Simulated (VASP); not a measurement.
Write the native input for VASP 6.6.1 that does the following.

* Task: single point
* Functional: PBE
* Potentials or basis: VASP PAW PBE potentials, release 64 (Ti_sv, H)
* Cutoff: 520 eV
* k mesh: 6 × 6 × 1
* Occupations: gaussian, width 0.1 eV
* Spin: no spin polarisation
* Dipole correction: yes
* Further INCAR settings: ALGO = Normal; EDIFF = 1e-07; NBANDS = 47

The structure of Ti3H lies in POSCAR:

```
Ti3H
1.0
    4.6037402166      0.0000000000      0.0000000000
   -2.3018701083      3.9869559800      0.0000000000
    0.0000000000      0.0000000000     22.4968207969
Ti H
6 2
Direct
    0.6666666667      0.3333333333      0.1778029010
    0.3333333333      0.6666666667      0.2195747826
    0.0000000000      0.0000000000      0.2613466643
    0.6666666667      0.3333333333      0.2980472831
    0.3333333333      0.6666666667      0.3304570154
    0.0000000000      0.0000000000      0.3776898467
    0.2863049736      0.7136950264      0.4688138334
    0.3803616930      0.6196383070      0.4688138334
```

One way to write it, as run:

INCAR

```
  ALGO = Normal
  DIPOL = 0.5 0.5 0.325
  EDIFF = 1E-7
  ENCUT = 520
  GGA = PE
  IDIPOL = 3
  ISIF = 2
  ISMEAR = 0
  LASPH = T
  LCHARG = F
  LDIPOL = T
  LREAL = F
  LWAVE = F
  NBANDS = 47
  NELM = 60
  PREC = Accurate
  SIGMA = 0.1
```

KPOINTS

```
k-points
0
Gamma
  6 6 1
```

Potentials or basis: VASP PAW PBE potentials, release 64 (Ti_sv, H).

Run with:

```console
$ cat potpaw_PBE.64/Ti_sv/POTCAR potpaw_PBE.64/H/POTCAR > POTCAR
$ mpirun -np 1 vasp_std > vasp.out
```

It gave:

* Largest force: 0.491 eV/Å
* Band gap on the k mesh: zero (bands 37 and 38 overlap by 0.24 eV)

Run time: 6.7 min on 1 thread of Intel(R) Xeon(R) 6975P-C (Granite Rapids), on a shared host, peak memory 0.56 GiB.
